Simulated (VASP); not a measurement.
# KF (Fm-3m) in VASP: single point with HSE06

Aim: the single point of KF with HSE06.

All numbers are computed with VASP 6.6.1; they aren't measurements. Logs are shortened: lines on timing, memory, paths and dates and some standing lists are left out, and cuts for length are marked.

## 1. The cell of the first run

It takes space group Fm-3m (No. 225, cubic). The conventional cell has a = 5.371 Å, b = 5.371 Å, c = 5.371 Å, α = 90.00°, β = 90.00°, γ = 90.00°. K (site symmetry m-3m) has 6 F at 2.69 Å within 3.5 Å. Within 3.5 Å of F (site symmetry m-3m) lie 6 K at 2.69 Å.

## 2. Single point, HSE06 (strain +1.0%)

The input, POSCAR:

```
KF
1.0
    0.0000000000      2.6855501609      2.6855501609
    2.6855501609      0.0000000000      2.6855501609
    2.6855501609      2.6855501609      0.0000000000
K F
1 1
Direct
    0.0000000000      0.0000000000      0.0000000000
    0.5000000000      0.5000000000      0.5000000000
```

The input, INCAR.step1:

```
SYSTEM = KF
PREC = Accurate
ENCUT = 520
EDIFF = 1E-5
ISMEAR = 0
SIGMA = 0.01
LREAL = .False.
LASPH = .True.
NELM = 100
ALGO = Normal
ISIF = 2
LWAVE = .True.
GGA = PE
NBANDS = 15
```

The input, INCAR.step2:

```
SYSTEM = KF
PREC = Accurate
ENCUT = 520
EDIFF = 1E-7
ISMEAR = 0
SIGMA = 0.01
LREAL = .False.
LASPH = .True.
NELM = 100
ALGO = Normal
ISIF = 2
LWAVE = .False.
LCHARG = .True.
GGA = PE
LHFCALC = .True.
HFSCREEN = 0.2079
PRECFOCK = Normal
LELF = .True.
LVHAR = .True.
ISTART = 1
NBANDS = 15
```

The input, KPOINTS:

```
Automatic mesh
0
Gamma
  6 6 6
  0 0 0
```

Potentials or basis: VASP PAW PBE potentials, release 64 (K_sv, F).

Command:

```
> cat potpaw_PBE.64/K_sv/POTCAR potpaw_PBE.64/F/POTCAR > POTCAR
> cp INCAR.step1 INCAR
> mpirun -np 1 vasp_std > vasp.out
> cp INCAR.step2 INCAR
> mpirun -np 1 vasp_std > vasp.out
```

OUTCAR:

```text
SYSTEM = KF
   PREC = Accurate
   ENCUT = 520
   EDIFF = 1E-7
   ISMEAR = 0
   LREAL = .False.
   LASPH = .True.
   NELM = 100
   ISIF = 2
   GGA = PE
   LHFCALC = .True.
   HFSCREEN = 0.2079
   PRECFOCK = Normal
   ISTART = 1

 ion  position               nearest neighbor table
   1  0.000  0.000  0.000-   2 2.69   2 2.69   2 2.69   2 2.69   2 2.69   2 2.69
   2  0.500  0.500  0.500-   1 2.69   1 2.69   1 2.69   1 2.69   1 2.69   1 2.69

  LATTYP: Found a face centered cubic cell.
 ALAT       =     5.3711003218

  Lattice vectors:

 A1 = (   0.0000000000,   2.6855501609,   2.6855501609)
 A2 = (   2.6855501609,   0.0000000000,   2.6855501609)
 A3 = (   2.6855501609,   2.6855501609,   0.0000000000)

Analysis of symmetry for initial positions (statically):
=====================================================================
 Subroutine PRICEL returns:
 Original cell was already a primitive cell.

 Routine SETGRP: Setting up the symmetry group for a
 face centered cubic supercell.

 Subroutine GETGRP returns: Found 48 space group operations
 (whereof 48 operations were pure point group operations)
 out of a pool of 48 trial point group operations.

The static configuration has the point symmetry O_h .

Analysis of symmetry for dynamics (positions and initial velocities):
=====================================================================
 Subroutine PRICEL returns:
 Original cell was already a primitive cell.

 Routine SETGRP: Setting up the symmetry group for a
 face centered cubic supercell.

 Subroutine GETGRP returns: Found 48 space group operations
 (whereof 48 operations were pure point group operations)
 out of a pool of 48 trial point group operations.

The dynamic configuration has the point symmetry O_h .

 Subroutine INISYM returns: Found 48 space group operations
 (whereof 48 operations are pure point group operations),
 and found     1 'primitive' translations

----------------------------------------------------------------------------------------

                                     Primitive cell

  volume of cell :      38.7373

  direct lattice vectors                    reciprocal lattice vectors
     0.000000000  2.685550161  2.685550161    -0.186181590  0.186181590  0.186181590
     2.685550161  0.000000000  2.685550161     0.186181590 -0.186181590  0.186181590
     2.685550161  2.685550161  0.000000000     0.186181590  0.186181590 -0.186181590

  length of vectors
     3.797941460  3.797941460  3.797941460     0.322475974  0.322475974  0.322475974

  position of ions in fractional coordinates (direct lattice)
     0.000000000  0.000000000  0.000000000
     0.500000000  0.500000000  0.500000000

  ion indices of the primitive-cell ions
   primitive index   ion index
                 1           1
                 2           2

----------------------------------------------------------------------------------------

 KPOINTS: Automatic mesh

Automatic generation of k-mesh.
 Grid dimensions read from file:
 generate k-points for:    6    6    6

 Generating k-lattice:

  Cartesian coordinates                     Fractional coordinates (reciprocal lattice)
    -0.031030265  0.031030265  0.031030265     0.166666667  0.000000000  0.000000000
     0.031030265 -0.031030265  0.031030265     0.000000000  0.166666667  0.000000000
     0.031030265  0.031030265 -0.031030265     0.000000000  0.000000000  0.166666667

  Length of vectors
     0.053745996  0.053745996  0.053745996

  Shift w.r.t. Gamma in fractional coordinates (k-lattice)
     0.000000000  0.000000000  0.000000000

 Subroutine IBZKPT returns following result:
 ===========================================

 Found     16 irreducible k-points:

 Following reciprocal coordinates:
            Coordinates               Weight
  0.000000  0.000000  0.000000      1.000000
  0.166667  0.000000  0.000000      8.000000
  0.333333  0.000000  0.000000      8.000000
  0.500000  0.000000  0.000000      4.000000
  0.166667  0.166667  0.000000      6.000000
  0.333333  0.166667  0.000000     24.000000
[... 8 lines left out ...]
 -0.333333  0.333333  0.166667     24.000000
 -0.333333  0.500000  0.166667     12.000000
   k-points           NKPTS =     16   k-points in BZ     NKDIM =    216   number of bands    NBANDS=     15
   number of dos      NEDOS =    301   number of ions     NIONS =      2
   total plane-waves  NPLWV =  21952
   dimension x,y,z NGX =    28 NGY =   28 NGZ =   28
   dimension x,y,z NGXF=    56 NGYF=   56 NGZF=   56
   ions per type =               1   1
   NGX,Y,Z   is equivalent  to a cutoff of  12.26, 12.26, 12.26 a.u.
   NGXF,Y,Z  is equivalent  to a cutoff of  24.51, 24.51, 24.51 a.u.
 SYSTEM =  KF
   PREC   = accura    normal or accurate (medium, high low for compatibility)
   ISTART =      1    job   : 0-new  1-cont  2-samecut
   ICHARG =      0    charge: 1-file 2-atom 10-const
   ISPIN  =      1    spin polarized calculation?
   LNONCOLLINEAR =      F non collinear calculations
   LSORBIT =      F    spin-orbit coupling
   LASPH  =      T    aspherical Exc in radial PAW
   ENCUT  =  520.0 eV  38.22 Ry    6.18 a.u.   7.06  7.06  7.06*2*pi/ulx,y,z
   NELM   =    100;   NELMIN=  2; NELMDL=  0     # of ELM steps
   EDIFF  = 0.1E-06   stopping-criterion for ELM
   LREAL  =      F    real-space projection
   EDIFFG = 0.1E-05   stopping-criterion for IOM
   NSW    =      0    number of steps for IOM
   IBRION =     -1    ionic relax: 0-MD 1-quasi-New 2-CG
   NFREE  =      0    steps in history (QN), initial steepest desc. (CG)
   ISIF   =      2    stress and relaxation
   ISYM   =      3    0-nonsym 1-usesym 2-fastsym
   POTIM  = 0.5000    time-step for ionic-motion
   TEBEG  =    0.0;   TEEND  =   0.0 temperature during run
   PSTRESS=    0.0 pullay stress
   NELECT =      16.0000    total number of electrons
   NUPDOWN=      -1.0000    fix difference up-down
   EMIN   =  10.00;   EMAX   =-10.00  energy-range for DOS
   EFERMI =   0.00;   METHOD = LEGACY
   ISMEAR =     0;   SIGMA  =   0.01  broadening in eV -4-tet -1-fermi 0-gaus
   EFERMI_NEDOS =   21; number of points for ismear=-14 and -15
   IALGO  =     38    algorithm
   IMIX   =      1    mixing-type and parameters
     AMIX     =   0.40;   BMIX     =  1.00
     AMIX_MAG =   1.60;   BMIX_MAG =  1.00
  volume/ion in A,a.u.               =      19.37       130.71
  Fermi-wavevector in a.u.,A,eV,Ry     =   1.219190  2.303936 20.224045  1.486425
  Thomas-Fermi vector in A             =   2.354451
   LORBIT       =      0    0 simple, 1 ext, 2 COOP (PROOUT), +10 PAW based schemes
   GGA     = PE    functional components
   LHFCALC =     T    Hartree Fock is set to
   PRECFOCK=normal    Normal, Fast or Accurate (Low or Medium for compatibility)
   ENCUT4O =  -1.0   cutoff for four orbital integrals eV
   NKREDX  =     1    reduce k-point grid by
   NKREDY  =     1    reduce k-point grid by
   NKREDZ  =     1    reduce k-point grid by
   AEXX    =    0.2500 exact exchange contribution
   HFSCREEN=    0.2079 screening length (either q_TF or 0.3 A-1)
   HFSCREENC=   0.2079 screening length for correlation (either q_TF or 0.3 A-1)
   ENCUTFOCK=  -1.0 apply spherical cutoff to Coloumb kernel
   IVDW    =     0    specifies the selected vdW correction
   LEPSILON=     F    determine dielectric tensor
   LRPA    =     F    only Hartree local field effects (RPA)
 non-spin polarized calculation
 Gauss-broadening in eV      SIGMA  =   0.01
  energy-cutoff  :      520.00
  volume of cell :       38.74
 maximum number of plane-waves:      1056
  NGX = 24; NGY = 24; NGZ = 24

 number of electron      15.9999994 magnetization

 Free energy of the ion-electron system (eV)
  ---------------------------------------------------
  ext. energy  EPLUGINS =         0.00000000
  ---------------------------------------------------
  free energy    TOTEN  =        -9.96716781 eV

  energy without entropy =       -9.96716781  energy(sigma->0) =       -9.96716781

 E-fermi :  -4.3260     XC(G=0):  -6.8861

 val. band max:       -4.4281468145   @ k =   0.0000   0.0000   0.0000
 cond. band min:       3.6472348549   @ k =   0.0000   0.0000   0.0000
 fundamental gap:      8.0753816694
 Fermi energy:        -4.3260479362

 k-point     1 :       0.0000    0.0000    0.0000
  band No.  band energies     occupation
      1     -32.1164      2.00000
      2     -24.6201      2.00000
      3     -14.0201      2.00000
      4     -14.0201      2.00000
      5     -14.0201      2.00000
      6      -4.4282      2.00000
      7      -4.4281      2.00000
      8      -4.4281      2.00000
      9       3.6472      0.00000
     10       8.5322      0.00000
     11       8.5322      0.00000
     12       8.5322      0.00000
     13      10.3517      0.00000
     14      10.3517      0.00000
     15      14.3321      0.00000

 k-point     2 :       0.1667    0.0000    0.0000
  band No.  band energies     occupation
      1     -32.0933      2.00000
      2     -24.6400      2.00000
      3     -14.0864      2.00000
      4     -14.0279      2.00000
      5     -14.0279      2.00000
      6      -4.6459      2.00000
      7      -4.5145      2.00000
      8      -4.5145      2.00000
      9       4.3889      0.00000
     10       8.0769      0.00000
     11       8.9126      0.00000
     12       8.9126      0.00000
     13      10.6188      0.00000
     14      10.6188      0.00000
     15      15.6735      0.00000
[... 221 lines left out ...]
      3     -14.3661      2.00000
      4     -14.3183      2.00000
      5     -14.0967      2.00000
      6      -4.8944      2.00000
      7      -4.6506      2.00000
      8      -4.6301      2.00000
      9       7.2232      0.00000
     10       7.5475      0.00000
     11       9.3235      0.00000
     12      11.2265      0.00000
     13      11.8200      0.00000
     14      12.8743      0.00000
     15      13.4654      0.00000

 k-point    16 :      -0.3333    0.5000    0.1667
  band No.  band energies     occupation
      1     -32.0007      2.00000
      2     -24.6533      2.00000
      3     -14.4882      2.00000
      4     -14.3172      2.00000
      5     -14.1345      2.00000
      6      -4.7424      2.00000
      7      -4.6158      2.00000
      8      -4.5429      2.00000
      9       6.6118      0.00000
     10       8.2767      0.00000
     11       8.7864      0.00000
     12      11.5512      0.00000
     13      12.3909      0.00000
     14      12.8783      0.00000
     15      13.3054      0.00000

------------------------ aborting loop because EDIFF is reached ----------------------------------------

  FORCE on cell =-STRESS in cart. coord.  units (eV):
  Direction    XX          YY          ZZ          XY          YZ          ZX
  --------------------------------------------------------------------------------------
  -------------------------------------------------------------------------------------
  Total        0.0162560      0.0162560      0.0162560     -0.0000000      0.0000000     -0.0000000
  in kB        0.6723467      0.6723467      0.6723467     -0.0000000      0.0000000     -0.0000000
  external PRESSURE =       0.6723467 kB  Pullay stress =       0.0000000 kB

 VOLUME and BASIS-vectors are now :
 -----------------------------------------------------------------------------
  energy-cutoff  :      520.00
  volume of cell :       38.74
      direct lattice vectors                 reciprocal lattice vectors
     0.000000000  2.685550161  2.685550161    -0.186181590  0.186181590  0.186181590
     2.685550161  0.000000000  2.685550161     0.186181590 -0.186181590  0.186181590
     2.685550161  2.685550161  0.000000000     0.186181590  0.186181590 -0.186181590

 POSITION                                       TOTAL-FORCE (eV/Angst)
 -----------------------------------------------------------------------------------
      0.00000      0.00000      0.00000        -0.000000     -0.000000     -0.000000
      2.68555      2.68555      2.68555         0.000000      0.000000      0.000000
 -----------------------------------------------------------------------------------
    total drift:                               -0.000000     -0.000000     -0.000000

  FREE ENERGIE OF THE ION-ELECTRON SYSTEM (eV)
  ---------------------------------------------------
  free  energy   TOTEN  =        -9.9671678096 eV

  energy  without entropy=       -9.9671678096  energy(sigma->0) =       -9.96716781
```

Wall time 77 min (1 thread of Intel Xeon 8259CL, shared host); peak memory 0.29 GiB.

What came out:

```yaml
Free_energy: -9.9672 eV
Pressure: 0.1 GPa
Band_gap_on_the_k_mesh: 8.08 eV
```

Levels at points of the mesh, in eV from the valence-band top:
```csv
k point,band 5,band 6,band 7,band 8,band 9,band 10,band 11,band 12
"(0.00, 0.00, 0.00)",-9.59,0.00,0.00,0.00,8.08,12.96,12.96,12.96
"(0.50, 0.00, 0.00)",-9.62,-0.77,-0.34,-0.34,11.13,12.54,14.46,14.46
"(0.50, 0.50, 0.00)",-9.80,-0.21,-0.06,-0.06,10.29,12.53,13.79,16.16
```

Caveat: the cell differs from its parent crystal (strain +1.0%); the PAW data sets were made with another functional, which shifts forces and pressure a little.
